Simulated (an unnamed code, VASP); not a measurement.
One calculation of Ti2W, two programs

```
CELL_PARAMETERS angstrom
0.00000 2.30386 6.82862
1.58903 0.00000 6.82862
1.58903 2.30386 0.00000
ATOMIC_POSITIONS crystal
Ti 0.66012 0.66012 0.33988
Ti 0.33988 0.33988 0.66012
W 0.00000 0.00000 0.00000
```

Alike in both runs: functional PBE; k mesh 18 × 18 × 18; occupations gaussian, width 0.1 eV; no spin polarisation.

The unnamed code relaxed the structure, and its values are those at the end. VASP's run is a single point on that final structure, the one shown.

|  | VASP | unnamed code |
| --- | --- | --- |
| version | VASP 6.6.1 | unnamed code |
| potentials or method | VASP PAW PBE potentials, release 64 (Ti_sv, W_sv) | scalar-relativistic, plane waves, PAW |
| plane-wave cutoff (eV) | 500 | 420 |
| valence electrons in the cell | 38 | 38 |

The unnamed code gave:

| Property | Result |
| --- | --- |
| gap on the k mesh at the Fermi level (eV) | none |
| pressure (GPa) | 0.0 |
| rms of the force components (eV/Å) | 0.000 |

What did VASP give for the same quantities?

gap on the k mesh at the Fermi level (eV): none; pressure (GPa): -0.1; rms of the force components (eV/Å): 0.008.

A gap of «none» marks a metal or a gap that the smearing closes. The functional is the same, so the differences come from potentials, cutoffs and numerics.

Neither program's run includes spin-orbit coupling.

Cost of the runs:

|  | unnamed code | VASP |
| --- | --- | --- |
| wall time | 12 min | not given |
| run on | 1 thread | 1 core |
| processor | AMD EPYC (Zen 3) | Intel Xeon Platinum 8259CL (Skylake/Cascade Lake) |
| launch command | `dft run input.yaml --threads 1 --pin off --max-ram 2560MiB --backend cpu --events-out ev --progress --plain --runs-dir out` | `mpirun -np 1 vasp_std > vasp.out` |

Each time is that of a single run on a host shared with other jobs, which can slow it. The unnamed code's time covers its whole relaxation, of 7 steps. The unnamed code was a development build. These times show the scale of the cost.
